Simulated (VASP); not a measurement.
# MoS2 in VASP: single point with PBEsol+D4

Aim: the single point of MoS2 with PBEsol+D4.

Everything below comes from runs of VASP 6.6.1. Logs are shortened: lines on timing, memory, paths and dates and some standing lists are left out, and cuts for length are marked.

**1. The cell of the first run**

The cell holds a slab with vacuum, 3 atoms: a = 3.155 Å, b = 3.155 Å, c = 24.520 Å, α = 90.00°, β = 90.00°, γ = 120.00°.

**2. Single point, PBEsol+D4**

INCAR reads:

```
SYSTEM = MoS2
PREC = Accurate
ENCUT = 400
EDIFF = 1E-6
ISMEAR = 0
SIGMA = 0.04
LREAL = .FALSE.
LASPH = .TRUE.
NELM = 120
ALGO = Normal
ISIF = 2
LWAVE = .FALSE.
LCHARG = .FALSE.
LDIPOL = .TRUE.
IDIPOL = 3
DIPOL = 0.5 0.5 0.377
GGA = PS
IVDW = 13
NBANDS = 20
GGA_COMPAT = .FALSE.
NELMDL = -8
```

KPOINTS reads:

```
Automatic mesh
0
G
  12 12 1
  0 0 0
```

POSCAR reads:

```
MoS2
1.0
    3.1552981984      0.0000000000      0.0000000000
   -1.5776490992      2.7325683963      0.0000000000
    0.0000000000      0.0000000000     24.5200000000
S Mo
2 1
Direct
    0.6666666667      0.3333333333      0.3136520231
    0.6666666667      0.3333333333      0.4400490914
    0.3333333333      0.6666666667      0.3769242818
```

Potentials or basis: VASP PAW PBE potentials, release 64 (S, Mo_sv).

Started as:

```console
cat potpaw_PBE.64/S/POTCAR potpaw_PBE.64/Mo_sv/POTCAR > POTCAR
mpirun -np 1 vasp_std > vasp.out
```

OUTCAR:

```text
SYSTEM = MoS2
   PREC = Accurate
   ENCUT = 400
   EDIFF = 1E-6
   ISMEAR = 0
   LREAL = .FALSE.
   LASPH = .TRUE.
   NELM = 120
   ISIF = 2
   GGA = PS
   IVDW = 13
   NELMDL = -8

 ion  position               nearest neighbor table
   1  0.667  0.333  0.314-   3 2.39   3 2.39   3 2.39
   2  0.667  0.333  0.440-   3 2.39   3 2.39   3 2.39
   3  0.333  0.667  0.377-   2 2.39   2 2.39   2 2.39   1 2.39   1 2.39   1 2.39

  LATTYP: Found a hexagonal cell.
 ALAT       =     3.1552981984
 C/A-ratio  =     7.7710563180

  Lattice vectors:

 A1 = (   3.1552981984,   0.0000000000,   0.0000000000)
 A2 = (  -1.5776490992,   2.7325683963,   0.0000000000)
 A3 = (   0.0000000000,   0.0000000000,  24.5200000000)

Analysis of symmetry for initial positions (statically):
=====================================================================
 Subroutine PRICEL returns:
 Original cell was already a primitive cell.

 Routine SETGRP: Setting up the symmetry group for a
 hexagonal supercell.

 Subroutine GETGRP returns: Found  6 space group operations
 (whereof  6 operations were pure point group operations)
 out of a pool of 24 trial point group operations.

The static configuration has the point symmetry C_3v.

Analysis of symmetry for dynamics (positions and initial velocities):
=====================================================================
 Subroutine PRICEL returns:
 Original cell was already a primitive cell.

 Routine SETGRP: Setting up the symmetry group for a
 hexagonal supercell.

 Subroutine GETGRP returns: Found  6 space group operations
 (whereof  6 operations were pure point group operations)
 out of a pool of 24 trial point group operations.

The dynamic configuration has the point symmetry C_3v.

 Subroutine INISYM returns: Found  6 space group operations
 (whereof  6 operations are pure point group operations),
 and found     1 'primitive' translations

----------------------------------------------------------------------------------------

                                     Primitive cell

  volume of cell :     211.4131

  direct lattice vectors                    reciprocal lattice vectors
     3.155298198  0.000000000  0.000000000     0.316927256  0.182978037  0.000000000
    -1.577649099  2.732568396  0.000000000     0.000000000  0.365956073  0.000000000
     0.000000000  0.000000000 24.520000000     0.000000000  0.000000000  0.040783034

  length of vectors
     3.155298198  3.155298198 24.520000000     0.365956073  0.365956073  0.040783034

  position of ions in fractional coordinates (direct lattice)
     0.666666667  0.333333333  0.313652023
     0.666666667  0.333333333  0.440049091
     0.333333333  0.666666667  0.376924282

  ion indices of the primitive-cell ions
   primitive index   ion index
                 1           1
                 2           2
                 3           3

----------------------------------------------------------------------------------------

 KPOINTS: Automatic mesh

Automatic generation of k-mesh.
 Grid dimensions read from file:
 generate k-points for:   12   12    1

 Generating k-lattice:

  Cartesian coordinates                     Fractional coordinates (reciprocal lattice)
     0.026410605  0.015248170  0.000000000     0.083333333  0.000000000  0.000000000
     0.000000000  0.030496339  0.000000000     0.000000000  0.083333333  0.000000000
     0.000000000  0.000000000  0.040783034     0.000000000  0.000000000  1.000000000

  Length of vectors
     0.030496339  0.030496339  0.040783034

  Shift w.r.t. Gamma in fractional coordinates (k-lattice)
     0.000000000  0.000000000  0.000000000

 Subroutine IBZKPT returns following result:
 ===========================================

 Found     19 irreducible k-points:

 Following reciprocal coordinates:
            Coordinates               Weight
  0.000000  0.000000  0.000000      1.000000
  0.083333  0.000000  0.000000      6.000000
  0.166667  0.000000  0.000000      6.000000
  0.250000  0.000000  0.000000      6.000000
  0.333333  0.000000  0.000000      6.000000
  0.416667  0.000000  0.000000      6.000000
[... 11 lines left out ...]
  0.333333  0.250000  0.000000     12.000000
  0.333333  0.333333  0.000000      2.000000
   k-points           NKPTS =     19   k-points in BZ     NKDIM =     19   number of bands    NBANDS=     20
   number of dos      NEDOS =    301   number of ions     NIONS =      3
   total plane-waves  NPLWV =  92160
   dimension x,y,z NGX =    24 NGY =   24 NGZ =  160
   dimension x,y,z NGXF=    48 NGYF=   48 NGZF=  320
   ions per type =               2   1
   NGX,Y,Z   is equivalent  to a cutoff of  12.65, 12.65, 10.85 a.u.
   NGXF,Y,Z  is equivalent  to a cutoff of  25.29, 25.29, 21.70 a.u.
 SYSTEM =  MoS2
   PREC   = accura    normal or accurate (medium, high low for compatibility)
   ISTART =      0    job   : 0-new  1-cont  2-samecut
   ICHARG =      2    charge: 1-file 2-atom 10-const
   ISPIN  =      1    spin polarized calculation?
   LNONCOLLINEAR =      F non collinear calculations
   LSORBIT =      F    spin-orbit coupling
   LASPH  =      T    aspherical Exc in radial PAW
   ENCUT  =  400.0 eV  29.40 Ry    5.42 a.u.   5.15  5.15 39.99*2*pi/ulx,y,z
   NELM   =    120;   NELMIN=  2; NELMDL= -8     # of ELM steps
   EDIFF  = 0.1E-05   stopping-criterion for ELM
   LREAL  =      F    real-space projection
   EDIFFG = 0.1E-04   stopping-criterion for IOM
   NSW    =      0    number of steps for IOM
   IBRION =     -1    ionic relax: 0-MD 1-quasi-New 2-CG
   NFREE  =      0    steps in history (QN), initial steepest desc. (CG)
   ISIF   =      2    stress and relaxation
   ISYM   =      2    0-nonsym 1-usesym 2-fastsym
   POTIM  = 0.5000    time-step for ionic-motion
   TEBEG  =    0.0;   TEEND  =   0.0 temperature during run
   PSTRESS=    0.0 pullay stress
   NELECT =      26.0000    total number of electrons
   NUPDOWN=      -1.0000    fix difference up-down
   EMIN   =  10.00;   EMAX   =-10.00  energy-range for DOS
   EFERMI =   0.00;   METHOD = LEGACY
   ISMEAR =     0;   SIGMA  =   0.04  broadening in eV -4-tet -1-fermi 0-gaus
   EFERMI_NEDOS =   21; number of points for ismear=-14 and -15
   IALGO  =     38    algorithm
   IMIX   =      4    mixing-type and parameters
     AMIX     =   0.40;   BMIX     =  1.00
     AMIX_MAG =   1.60;   BMIX_MAG =  1.00
  volume/ion in A,a.u.               =      70.47       475.56
  Fermi-wavevector in a.u.,A,eV,Ry     =   0.814120  1.538464  9.017833  0.662792
  Thomas-Fermi vector in A             =   1.923970
   LORBIT       =      0    0 simple, 1 ext, 2 COOP (PROOUT), +10 PAW based schemes
   GGA     = PS    functional components
   LHFCALC =     F    Hartree Fock is set to
   AEXX    =    0.0000 exact exchange contribution
   IVDW    =    13    specifies the selected vdW correction
   LEPSILON=     F    determine dielectric tensor
   LRPA    =     F    only Hartree local field effects (RPA)
 non-spin polarized calculation
 Gauss-broadening in eV      SIGMA  =   0.04
  energy-cutoff  :      400.00
  volume of cell :      211.41
 maximum number of plane-waves:      3862
 NGX is ok and might be reduce to    24
   NGX = 11   NGY = 11   NGZ = 79

 dipolmoment           0.000000      0.000000     -0.000137 electrons x Angstroem

 number of electron      25.9999998 magnetization

 dipolmoment           0.000000      0.000000      0.000145 electrons x Angstroem

 Free energy of the ion-electron system (eV)
  ---------------------------------------------------
  ext. energy  EPLUGINS =         0.00000000
  ---------------------------------------------------
  free energy    TOTEN  =       -23.42076707 eV

  energy without entropy =      -23.42076707  energy(sigma->0) =      -23.42076707

 E-fermi :  -2.4238     XC(G=0):  -3.1569

 val. band max:       -2.7509717936   @ k =   0.0000   0.0000   0.0000
 cond. band min:      -1.0052243649   @ k =   0.3333   0.3333   0.0000
 fundamental gap:      1.7457474287
 Fermi energy:        -2.4237840709

 k-point     1 :       0.0000    0.0000    0.0000
  band No.  band energies     occupation
      1     -63.4469      2.00000
      2     -37.6531      2.00000
      3     -37.4087      2.00000
      4     -37.4087      2.00000
      5     -16.9344      2.00000
      6     -15.5523      2.00000
[... 12 lines left out ...]
     19       2.9383      0.00000
     20       3.3614      0.00000

 k-point     2 :       0.0833    0.0000    0.0000
  band No.  band energies     occupation
      1     -63.4441      2.00000
      2     -37.6475      2.00000
      3     -37.4372      2.00000
      4     -37.4151      2.00000
      5     -16.8264      2.00000
      6     -15.5093      2.00000
[... 12 lines left out ...]
     19       3.0764      0.00000
     20       3.5444      0.00000

 k-point     3 :       0.1667    0.0000    0.0000
  band No.  band energies     occupation
      1     -63.4362      2.00000
      2     -37.6321      2.00000
      3     -37.5149      2.00000
      4     -37.4327      2.00000
      5     -16.5193      2.00000
      6     -15.3871      2.00000
[... 12 lines left out ...]
     19       3.4798      0.00000
     20       3.9713      0.00000

 k-point     4 :       0.2500    0.0000    0.0000
  band No.  band energies     occupation
      1     -63.4255      2.00000
      2     -37.6197      2.00000
      3     -37.6109      2.00000
      4     -37.4569      2.00000
      5     -16.0641      2.00000
      6     -15.2074      2.00000
[... 314 lines left out ...]
 k-point    18 :       0.3333    0.2500    0.0000
  band No.  band energies     occupation
      1     -63.4000      2.00000
      2     -37.7528      2.00000
      3     -37.6251      2.00000
      4     -37.5606      2.00000
      5     -14.7486      2.00000
      6     -14.6604      2.00000
[... 12 lines left out ...]
     19       5.5425      0.00000
     20       6.6326      0.00000

 k-point    19 :       0.3333    0.3333    0.0000
  band No.  band energies     occupation
      1     -63.3986      2.00000
      2     -37.7221      2.00000
      3     -37.6731      2.00000
      4     -37.5578      2.00000
      5     -14.6648      2.00000
      6     -14.6169      2.00000
[... 12 lines left out ...]
     19       4.9172      0.00000
     20       6.9272      0.00000

------------------------ aborting loop because EDIFF is reached ----------------------------------------

 vacuum level on the upper side and lower side of the slab       (xc-potential included)        -0.006        -0.010

  DFT-D4 for vdW energy calculation

  Edisp (eV):   -0.50577

  FORCE on cell =-STRESS in cart. coord.  units (eV):
  Direction    XX          YY          ZZ          XY          YZ          ZX
  --------------------------------------------------------------------------------------
  -------------------------------------------------------------------------------------
  Total      -0.94990    -0.94990    -0.02708     0.00000     0.00000     0.00000
  in kB      -7.19870    -7.19870    -0.20519     0.00000     0.00000     0.00000
  external pressure =       -4.87 kB  Pullay stress =        0.00 kB

 VOLUME and BASIS-vectors are now :
 -----------------------------------------------------------------------------
  energy-cutoff  :      400.00
  volume of cell :      211.41
      direct lattice vectors                 reciprocal lattice vectors
     3.155298198  0.000000000  0.000000000     0.316927256  0.182978037  0.000000000
    -1.577649099  2.732568396  0.000000000     0.000000000  0.365956073  0.000000000
     0.000000000  0.000000000 24.520000000     0.000000000  0.000000000  0.040783034

 POSITION                                       TOTAL-FORCE (eV/Angst)
 -----------------------------------------------------------------------------------
      1.57765      0.91086      7.69075        -0.000000     -0.000000      0.003267
      1.57765      0.91086     10.79000        -0.000000      0.000000      0.053698
     -0.00000      1.82171      9.24218         0.000000      0.000000     -0.056965
 -----------------------------------------------------------------------------------
    total drift:                                0.000000     -0.000000      0.000021

  FREE ENERGIE OF THE ION-ELECTRON SYSTEM (eV)
  ---------------------------------------------------
  free  energy   TOTEN  =       -23.9265420260 eV

  energy  without entropy=      -23.9265420260  energy(sigma->0) =      -23.92654203

 vacuum level on the upper side and lower side of the slab         3.207         3.204
```

Wall time 2.8 min (1 thread of AMD EPYC 7R43 (Zen 3), shared host); peak memory 0.23 GiB.

What came out:

* Free energy: -23.9265 eV
* Largest force: 0.057 eV/Å
* Band gap on the k mesh: 1.75 eV
* Dispersion energy per atom: -0.169 eV

Forces on the atoms (eV/Å):
```
S    0.000  0.000  0.003
S    0.000  0.000  0.054
Mo   0.000  0.000 -0.057
```

Caveat: the PAW data sets were made with another functional, which shifts forces and pressure a little.
